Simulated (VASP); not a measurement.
# Ru (P6_3/mmc) in VASP: elastic constants with LDA

Aim: the elastic constants of Ru with LDA.

Everything below comes from runs of VASP 6.6.1. Logs are shortened: lines on timing, memory, paths and dates and some standing lists are left out, and cuts for length are marked.

### 1 The cell of the first run

The structure is hexagonal, space group P6_3/mmc (No. 194). Conventional cell: a = 2.659 Å, b = 2.659 Å, c = 4.199 Å, α = 90.00°, β = 90.00°, γ = 120.00°. Within 3.4 Å of Ru (site symmetry -6m2) lie 12 Ru at 2.60 to 2.66 Å.

### 2 Elastic constants, LDA

INCAR reads:

```
PREC = Accurate
ENCUT = 500
EDIFF = 1E-8
ISMEAR = -1
SIGMA = 0.1
LREAL = F
LASPH = T
NELM = 120
ALGO = Normal
ISIF = 3
LWAVE = F
LCHARG = T
NBANDS = 21
IBRION = 6
NFREE = 2
POTIM = 0.015
NSW = 1
GGA_COMPAT = F
KPAR = 4
```

KPOINTS reads:

```
Automatic mesh
0
Gamma
  20 20 12
```

POSCAR reads:

```
Ru
1.0
    2.6589740365      0.0000000000      0.0000000000
   -1.3294870182      2.3027390636      0.0000000000
    0.0000000000      0.0000000000      4.1991260108
Ru
2
Direct
    0.3333333333      0.6666666667      0.2500000000
    0.6666666667      0.3333333333      0.7500000000
```

Potentials or basis: VASP PAW LDA potentials, release 64 (Ru_pv).

The run is started by

```sh
> cat potpaw_LDA.64/Ru_pv/POTCAR > POTCAR
> mpirun -np 4 vasp_std > vasp.out
```

OUTCAR:

```text
PREC = Accurate
   ENCUT = 500
   EDIFF = 1E-8
   ISMEAR = -1
   LREAL = F
   LASPH = T
   NELM = 120
   ISIF = 3
   IBRION = 6
   NFREE = 2
   POTIM = 0.015
   NSW = 1

 ion  position               nearest neighbor table
   1  0.333  0.667  0.250-   2 2.60   2 2.60   2 2.60   2 2.60   2 2.60   2 2.60
   2  0.667  0.333  0.750-   1 2.60   1 2.60   1 2.60   1 2.60   1 2.60   1 2.60

  LATTYP: Found a hexagonal cell.
 ALAT       =     2.6589740365
 C/A-ratio  =     1.5792279101

  Lattice vectors:

 A1 = (   2.6589740365,   0.0000000000,   0.0000000000)
 A2 = (  -1.3294870182,   2.3027390636,   0.0000000000)
 A3 = (   0.0000000000,   0.0000000000,   4.1991260108)

Analysis of symmetry for initial positions (statically):
=====================================================================
 Subroutine PRICEL returns:
 Original cell was already a primitive cell.

 Routine SETGRP: Setting up the symmetry group for a
 hexagonal supercell.

 Subroutine GETGRP returns: Found 24 space group operations
 (whereof 12 operations were pure point group operations)
 out of a pool of 24 trial point group operations.

The static configuration has the point symmetry D_3d.
 The point group associated with its full space group is D_6h.

Analysis of symmetry for dynamics (positions and initial velocities):
=====================================================================
 Subroutine PRICEL returns:
 Original cell was already a primitive cell.

 Routine SETGRP: Setting up the symmetry group for a
 hexagonal supercell.

 Subroutine GETGRP returns: Found 24 space group operations
 (whereof 12 operations were pure point group operations)
 out of a pool of 24 trial point group operations.

The dynamic configuration has the point symmetry D_3d.
 The point group associated with its full space group is D_6h.

 Subroutine INISYM returns: Found 24 space group operations
 (whereof 12 operations are pure point group operations),
 and found     1 'primitive' translations

----------------------------------------------------------------------------------------

                                     Primitive cell

  volume of cell :      25.7109

  direct lattice vectors                    reciprocal lattice vectors
     2.658974037  0.000000000  0.000000000     0.376084906  0.217132722  0.000000000
    -1.329487018  2.302739064  0.000000000     0.000000000  0.434265443  0.000000000
     0.000000000  0.000000000  4.199126011     0.000000000  0.000000000  0.238144794

  length of vectors
     2.658974037  2.658974036  4.199126011     0.434265443  0.434265443  0.238144794

  position of ions in fractional coordinates (direct lattice)
     0.333333333  0.666666667  0.250000000
     0.666666667  0.333333333  0.750000000

  ion indices of the primitive-cell ions
   primitive index   ion index
                 1           1
                 2           2

----------------------------------------------------------------------------------------

[... 112 lines left out ...]
 Free energy of the ion-electron system (eV)
  ---------------------------------------------------
  ext. energy  EPLUGINS =         0.00000000
  ---------------------------------------------------
  free energy    TOTEN  =       -21.40257510 eV

  energy without entropy =      -21.35316470  energy(sigma->0) =      -21.37786990

------------------------ aborting loop because EDIFF is reached ----------------------------------------

  FORCE on cell =-STRESS in cart. coord.  units (eV):
  Direction    XX          YY          ZZ          XY          YZ          ZX
  --------------------------------------------------------------------------------------
  -------------------------------------------------------------------------------------
  Total        1.2980002      1.2980002      1.3178458      0.0000000     -0.0000000      0.0000000
  in kB       80.8849272     80.8849272     82.1216075      0.0000000     -0.0000000      0.0000000
  external PRESSURE =      81.2971539 kB  Pullay stress =       0.0000000 kB
[... 89 lines left out ...]
  FREE ENERGIE OF THE ION-ELECTRON SYSTEM (eV)
  ---------------------------------------------------
  free  energy   TOTEN  =       -21.3693924608 eV

  energy  without entropy=      -21.3205266999  energy(sigma->0) =      -21.34495958

[... ionic steps 4 to 14 ...]

--------------------------------------- Ionic step       15  -------------------------------------------

 number of electron      27.9999992 magnetization

------------------------ aborting loop because EDIFF is reached ----------------------------------------
[... 67 lines left out ...]
--------------------------------------- Ionic step       17  -------------------------------------------

 number of electron      27.9999994 magnetization

 Free energy of the ion-electron system (eV)
  ---------------------------------------------------
  ext. energy  EPLUGINS =         0.00000000
  ---------------------------------------------------
  free energy    TOTEN  =       -21.40084005 eV

  energy without entropy =      -21.35141532  energy(sigma->0) =      -21.37612769

 E-fermi :  13.7543     XC(G=0): -14.7180

 val. band max:       13.7527616183   @ k =   0.3000   0.1500   0.2500
 cond. band min:      13.7548884184   @ k =   0.3000   0.0500   0.1667
 fundamental gap:      0.0021268000
 Fermi energy:        13.7543218002

 k-point     1 :       0.0000    0.0000    0.0000
  band No.  band energies     occupation
      1     -29.9645      2.00000
      2     -28.8299      2.00000
      3     -28.8299      2.00000
      4     -28.6230      2.00000
      5     -28.6230      2.00000
      6     -28.5686      2.00000
[... 565 lines left out ...]
     20      23.6497      0.00000
     21      24.2545      0.00000

 [... further k-points ...]
[... 5 lines left out ...]
  --------------------------------------------------------------------------------------
  -------------------------------------------------------------------------------------
  Total        1.3013756      1.3013756      1.3335591      0.0000000      0.0000000      0.0000000
  in kB       81.0952690     81.0952690     83.1007834      0.0000000      0.0000000      0.0000000
  external PRESSURE =      81.7637738 kB  Pullay stress =       0.0000000 kB
[... 17 lines left out ...]
  FREE ENERGIE OF THE ION-ELECTRON SYSTEM (eV)
  ---------------------------------------------------
  free  energy   TOTEN  =       -21.4008400479 eV

  energy  without entropy=      -21.3514153227  energy(sigma->0) =      -21.37612769

 INTERNAL STRAIN TENSORS FROM STRAINED CELLS
 ============================================

 INTERNAL STRAIN TENSOR FOR ION    1 for displacements in x,y,z  (eV/Angst):
          X           Y           Z          XY          YZ          ZX
  --------------------------------------------------------------------------------
  x    -0.00000     0.00000    -0.00000    -3.22374    -0.00000     0.00000
  y    -3.22543     3.22528     0.00000     0.00024    -0.00008     0.00014
  z     0.00000     0.00000     0.00000     0.00000     0.00072    -0.00000

 INTERNAL STRAIN TENSORS FROM DISPLACED ATOMS
 ============================================

 INTERNAL STRAIN TENSOR FOR ION    1 for displacements in x,y,z  (eV/Angst):
          X           Y           Z          XY          YZ          ZX
  --------------------------------------------------------------------------------
  x    -0.00000     0.00000     0.00000    -3.21869     0.00000     0.00000
  y    -3.21869     3.21869     0.00000     0.00000     0.00000     0.00000
  z    -0.00000    -0.00000    -0.00000    -0.00000     0.00000    -0.00000

 INTERNAL STRAIN TENSOR FOR ION    2 for displacements in x,y,z  (eV/Angst):
          X           Y           Z          XY          YZ          ZX
  --------------------------------------------------------------------------------
  x     0.00000    -0.00000    -0.00000     3.21869     0.00000     0.00000
  y     3.21869    -3.21869     0.00000    -0.00000     0.00000     0.00000
  z     0.00000     0.00000     0.00000     0.00000     0.00000     0.00000

 Eigenvectors and eigenvalues of the dynamical matrix
 ----------------------------------------------------

   1 f  =    8.640045 THz    54.287004 2PiTHz  288.200882 cm-1    35.732339 meV
             X         Y         Z           dx          dy          dz
     -0.000000  1.535159  1.049782     0.000000    0.000000    0.707107
      1.329487  0.767580  3.149345    -0.000000    0.000000   -0.707107
[... 11 lines left out ...]
   4 f  =    0.000000 THz     0.000000 2PiTHz    0.000000 cm-1     0.000000 meV
             X         Y         Z           dx          dy          dz
     -0.000000  1.535159  1.049782     0.000000    0.000000    0.707107
      1.329487  0.767580  3.149345    -0.000000    0.000000    0.707107

   5 f/i=    0.000000 THz     0.000000 2PiTHz    0.000001 cm-1     0.000000 meV
             X         Y         Z           dx          dy          dz
     -0.000000  1.535159  1.049782    -0.133287   -0.694431   -0.000000
      1.329487  0.767580  3.149345    -0.133287   -0.694431    0.000000

   6 f/i=    0.000000 THz     0.000001 2PiTHz    0.000003 cm-1     0.000000 meV
             X         Y         Z           dx          dy          dz
     -0.000000  1.535159  1.049782     0.694431   -0.133287    0.000000
      1.329487  0.767580  3.149345     0.694431   -0.133287    0.000000

--------------------------------------------------------------------------------------------------------

 ELASTIC MODULI CONTR FROM IONIC RELAXATION (kBar)
 Direction    XX          YY          ZZ          XY          YZ          ZX
 --------------------------------------------------------------------------------
 XX         -76.3326     76.3326      0.0000     -0.0000      0.0000      0.0000
 YY          76.3326    -76.3326     -0.0000     -0.0000      0.0000     -0.0000
 ZZ           0.0000     -0.0000     -0.0000      0.0000      0.0000     -0.0000
 XY          -0.0000     -0.0000      0.0000    -76.3326      0.0000     -0.0000
 YZ           0.0000      0.0000      0.0000      0.0000      0.0000      0.0000
 ZX           0.0000     -0.0000     -0.0000     -0.0000      0.0000     -0.0000
 --------------------------------------------------------------------------------

 TOTAL ELASTIC MODULI (kBar)
 Direction    XX          YY          ZZ          XY          YZ          ZX
 --------------------------------------------------------------------------------
 XX        7094.9631   2371.2167   2210.5010      0.0000      0.0000      0.0000
 YY        2371.2167   7094.9631   2210.5010      0.0000      0.0000     -0.0000
 ZZ        2210.5010   2210.5010   7977.7939      0.0000      0.0000     -0.0000
 XY           0.0000      0.0000      0.0000   2361.8732     -0.0000      0.0000
 YZ          -0.0000      0.0000      0.0000     -0.0000   2272.2198      0.0000
 ZX           0.0000     -0.0000     -0.0000      0.0000      0.0000   2272.2199
 --------------------------------------------------------------------------------
```

Wall time 9.3 min (4 MPI ranks of Intel Xeon 6975P-C (Granite Rapids), shared host); peak memory 1 GiB.

What came out:

- Voigt bulk modulus: 405 GPa
- Highest phonon frequency at Γ: 288 cm⁻¹

Phonon frequencies in cm⁻¹ (negative: imaginary):
```csv
q point,frequencies
"(0.000, 0.000, 0.000)",0 0 0 213 213 288
```

Elastic tensor in Voigt notation (GPa, in the Cartesian axes of the cell as first typed):
```
718 245 229   0   0   0
245 718 229   0   0   0
229 229 806   0   0   0
  0   0   0 227   0   0
  0   0   0   0 227   0
  0   0   0   0   0 236
```

Clamped-ion elastic tensor (GPa):
```
725 238 229   0   0   0
238 725 229   0   0   0
229 229 806   0   0   0
  0   0   0 227   0   0
  0   0   0   0 227   0
  0   0   0   0   0 244
```

Pressure term: the cell is under a pressure of 8.1 GPa, the mean of the first three numbers on OUTCAR's first "in kB" line. VASP's IBRION = 6 tables leave the pressure out of the nine constants of the upper-left block (C11, C12, …, C33). This is a convention, and it matters only for a stressed cell: the moduli and the test of stability need the slopes of stress against strain, which include it. So 8.1 GPa was added to those nine, and the others, such as C44, are unchanged. That makes C11 718 GPa in place of 709, and the Voigt bulk modulus 405 GPa in place of 397. The table in the OUTCAR excerpt is as VASP printed it.

Caveat: the cell is under stress, which shifts elastic constants.
